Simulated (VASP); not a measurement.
# MoS2 (C2/m) in VASP: single point with PBE+D3(BJ)

Aim: the single point of MoS2 with PBE+D3(BJ).

Program: VASP 6.6.1. These are calculated values, not measurements. Logs are shortened: lines on timing, memory, paths and dates and some standing lists are left out, and cuts for length are marked.

## Step 1: The cell of the first run

Symmetry: C2/m, No. 12, monoclinic system. The conventional cell has a = 5.809 Å, b = 3.134 Å, c = 6.262 Å, α = 90.00°, β = 108.01°, γ = 90.00°. Mo (site symmetry 2/m) has 6 S at 2.44 to 2.51 Å and 6 Mo at 3.13 to 3.30 Å within 3.4 Å. Within 3.4 Å of S (site symmetry m) lie 3 Mo at 2.44 to 2.51 Å and 9 S at 3.13 to 3.36 Å.

## Step 2: Single point, PBE+D3(BJ)

File INCAR:

```
SYSTEM = MoS2
PREC     = Accurate       ! precision mode
ENCUT    = 520            ! plane-wave cutoff, eV
EDIFF    = 1E-6           ! SCF threshold, eV
ISMEAR   = 0              ! smearing method
SIGMA    = 0.15           ! smearing width, eV
LREAL    = .False.        ! projectors in reciprocal space
LASPH    = .True.         ! aspherical terms in the spheres
NELM     = 60             ! most SCF steps
ALGO     = Normal         ! electronic algorithm
ISIF     = 2              ! what is computed and relaxed
LWAVE    = .False.        ! write WAVECAR
LCHARG   = .False.        ! write CHGCAR
GGA      = PE             ! functional
IVDW     = 12             ! dispersion correction
NBANDS   = 20             ! bands
```

File KPOINTS:

```
Automatic mesh
0
Gamma
  15 15 15
  0 0 0
```

File POSCAR:

```
MoS2
1.0
    1.5671157387      0.9681089221      5.9549887142
   -1.5671157387      0.9681089221      5.9549887142
    0.0000000000     -1.9362178443      5.9549887142
Mo S
1 2
Direct
    0.0000000000      0.0000000000      0.0000000000
    0.7563704478      0.7563704478      0.7563704478
    0.2436295522      0.2436295522      0.2436295522
```

Potentials or basis: VASP PAW PBE potentials, release 64 (Mo_sv, S).

On the command line:

```sh
$ cat potpaw_PBE.64/Mo_sv/POTCAR potpaw_PBE.64/S/POTCAR > POTCAR
$ mpirun -np 1 vasp_std > vasp.out
```

OUTCAR:

```text
SYSTEM = MoS2
   PREC = Accurate
   ENCUT = 520
   EDIFF = 1E-6
   ISMEAR = 0
   LREAL = .False.
   LASPH = .True.
   NELM = 60
   ISIF = 2
   GGA = PE
   IVDW = 12
 IVDW          = 12

 ion  position               nearest neighbor table
   1  0.000  0.000  0.000-   2 2.44   2 2.44   3 2.44   3 2.44   2 2.51   3 2.51
   2  0.756  0.756  0.756-   1 2.44   1 2.44   1 2.51
   3  0.244  0.244  0.244-   1 2.44   1 2.44   1 2.51

  LATTYP: Found a base centered monoclinic cell.
 ALAT       =     5.8086535328
 B/A-ratio  =     0.5395796908
 C/A-ratio  =     1.0780218051
 COS(beta)  =    -0.3092083405

  Lattice vectors:

 A1 = (   1.5671157387,   2.9043267664,   0.0000000000)
 A2 = (  -1.5671157387,   2.9043267664,   0.0000000000)
 A3 = (   0.0000000000,  -1.9362178443,   5.9549887142)

Analysis of symmetry for initial positions (statically):
=====================================================================
 Subroutine PRICEL returns:
 Original cell was already a primitive cell.

 Routine SETGRP: Setting up the symmetry group for a
 base centered monoclinic supercell.

 Subroutine GETGRP returns: Found  4 space group operations
 (whereof  4 operations were pure point group operations)
 out of a pool of  4 trial point group operations.

The static configuration has the point symmetry C_2h.

Analysis of symmetry for dynamics (positions and initial velocities):
=====================================================================
 Subroutine PRICEL returns:
 Original cell was already a primitive cell.

 Routine SETGRP: Setting up the symmetry group for a
 base centered monoclinic supercell.

 Subroutine GETGRP returns: Found  4 space group operations
 (whereof  4 operations were pure point group operations)
 out of a pool of  4 trial point group operations.

The dynamic configuration has the point symmetry C_2h.

 Subroutine INISYM returns: Found  4 space group operations
 (whereof  4 operations are pure point group operations),
 and found     1 'primitive' translations

----------------------------------------------------------------------------------------

                                     Primitive cell

  volume of cell :      54.2073

  direct lattice vectors                    reciprocal lattice vectors
     1.567115739  0.968108922  5.954988714     0.319057481  0.172156937  0.055975477
    -1.567115739  0.968108922  5.954988714    -0.319057481  0.172156937  0.055975477
     0.000000000 -1.936217844  5.954988714     0.000000000 -0.344313874  0.055975477
[... 85 lines left out ...]
   NELM   =     60;   NELMIN=  2; NELMDL= -5     # of ELM steps
   EDIFF  = 0.1E-05   stopping-criterion for ELM
   LREAL  =      F    real-space projection
   EDIFFG = 0.1E-04   stopping-criterion for IOM
   NSW    =      0    number of steps for IOM
   IBRION =     -1    ionic relax: 0-MD 1-quasi-New 2-CG
   NFREE  =      0    steps in history (QN), initial steepest desc. (CG)
   ISIF   =      2    stress and relaxation
   ISYM   =      2    0-nonsym 1-usesym 2-fastsym
   POTIM  = 0.5000    time-step for ionic-motion
   TEBEG  =    0.0;   TEEND  =   0.0 temperature during run
   PSTRESS=    0.0 pullay stress
   NELECT =      26.0000    total number of electrons
   NUPDOWN=      -1.0000    fix difference up-down
   EMIN   =  10.00;   EMAX   =-10.00  energy-range for DOS
   EFERMI =   0.00;   METHOD = LEGACY
   ISMEAR =     0;   SIGMA  =   0.15  broadening in eV -4-tet -1-fermi 0-gaus
   EFERMI_NEDOS =   21; number of points for ismear=-14 and -15
   IALGO  =     38    algorithm
   IMIX   =      4    mixing-type and parameters
     AMIX     =   0.40;   BMIX     =  1.00
     AMIX_MAG =   1.60;   BMIX_MAG =  1.00
  volume/ion in A,a.u.               =      18.07       121.94
  Fermi-wavevector in a.u.,A,eV,Ry     =   1.281485  2.421655 22.343531  1.642203
  Thomas-Fermi vector in A             =   2.413852
   LORBIT       =      0    0 simple, 1 ext, 2 COOP (PROOUT), +10 PAW based schemes
   GGA     = PE    functional components
   LHFCALC =     F    Hartree Fock is set to
   AEXX    =    0.0000 exact exchange contribution
   IVDW    =    12    specifies the selected vdW correction
   LEPSILON=     F    determine dielectric tensor
   LRPA    =     F    only Hartree local field effects (RPA)
 non-spin polarized calculation
 Gauss-broadening in eV      SIGMA  =   0.15
  energy-cutoff  :      520.00
  volume of cell :       54.21
 maximum number of plane-waves:      1476
   NGX = 23   NGY = 23   NGZ = 23

 number of electron      26.0000001 magnetization

 Free energy of the ion-electron system (eV)
  ---------------------------------------------------
  ext. energy  EPLUGINS =         0.00000000
  ---------------------------------------------------
  free energy    TOTEN  =       -20.86852978 eV

  energy without entropy =      -20.85472763  energy(sigma->0) =      -20.86162871

 E-fermi :   7.4836     XC(G=0): -10.8769

 val. band max:        7.4825171343   @ k =   0.4667   0.4667   0.4667
 cond. band min:       7.4840624990   @ k =   0.1333   0.1333   0.0667
 fundamental gap:      0.0015453648
 Fermi energy:         7.4835748213

 k-point     1 :       0.0000    0.0000    0.0000
  band No.  band energies     occupation
      1     -54.2608      2.00000
      2     -28.2977      2.00000
      3     -28.2664      2.00000
      4     -28.1924      2.00000
      5      -7.2676      2.00000
      6      -5.6417      2.00000
[... 541 lines left out ...]
     19      15.2635      0.00000
     20      16.0972      0.00000

 [... further k-points ...]

------------------------ aborting loop because EDIFF is reached ----------------------------------------

 Edisp (eV)   -1.25955

 E8    (eV) :    -0.5087

  FORCE on cell =-STRESS in cart. coord.  units (eV):
  Direction    XX          YY          ZZ          XY          YZ          ZX
  --------------------------------------------------------------------------------------
  -------------------------------------------------------------------------------------
  Total      -0.79576    -4.89126    -2.40975     0.00000     0.75006     0.00000
  in kB     -23.51982  -144.56865   -71.22383     0.00000    22.16916     0.00000
  external pressure =      -79.77 kB  Pullay stress =        0.00 kB

 VOLUME and BASIS-vectors are now :
 -----------------------------------------------------------------------------
  energy-cutoff  :      520.00
  volume of cell :       54.21
      direct lattice vectors                 reciprocal lattice vectors
     1.567115739  0.968108922  5.954988714     0.319057481  0.172156937  0.055975477
    -1.567115739  0.968108922  5.954988714    -0.319057481  0.172156937  0.055975477
     0.000000000 -1.936217844  5.954988714     0.000000000 -0.344313874  0.055975477

 POSITION                                       TOTAL-FORCE (eV/Angst)
 -----------------------------------------------------------------------------------
      0.00000      0.00000      0.00000         0.000000     -0.000000      0.000000
      0.00000     -0.00000     13.51253         0.000000      0.233378     -0.750631
      0.00000     -0.00000      4.35243         0.000000     -0.233378      0.750631
 -----------------------------------------------------------------------------------
    total drift:                               -0.000000     -0.000000      0.000000

  FREE ENERGIE OF THE ION-ELECTRON SYSTEM (eV)
  ---------------------------------------------------
  free  energy   TOTEN  =       -22.1280828325 eV

  energy  without entropy=      -22.1142806789  energy(sigma->0) =      -22.12118176
```

stdout:

```text
POSCAR found type information on POSCAR MoS
 POSCAR found :  2 types and       3 ions
 scaLAPACK will be used
 LDA part: xc-table for (Slater+PW92), standard interpolation
 POSCAR, INCAR and KPOINTS ok, starting setup
 FFT: planning ... GRIDC
 FFT: planning ... GRID_SOFT
 FFT: planning ... GRID
 WAVECAR not read
 entering main loop
```

Wall time 54 min (1 thread of Intel Xeon 8259CL, shared host); peak memory 1 GiB.

What came out:

```yaml
Free_energy: -22.1281 eV
Pressure: -8.0 GPa
Largest_force: 0.786 eV/Å
Band_gap_on_the_k_mesh: zero (bands 13 and 14 overlap by 0.77 eV)
Dispersion_energy_per_atom: -0.420 eV
```

Forces in eV/Å, atoms in the order of the input:
```
Mo   0.000  0.000  0.000
S    0.000  0.233 -0.751
S    0.000 -0.233  0.751
```

Levels at points of the mesh, in eV from the Fermi level:
```tsv
k point	band 10	band 11	band 12	band 13	band 14	band 15	band 16	band 17
(0.00, 0.00, 0.00)	-1.28	-1.18	-0.92	-0.52	-0.40	0.10	2.69	3.12
```

Caveat: the stress differs along the axes, from -14 to -2 GPa.
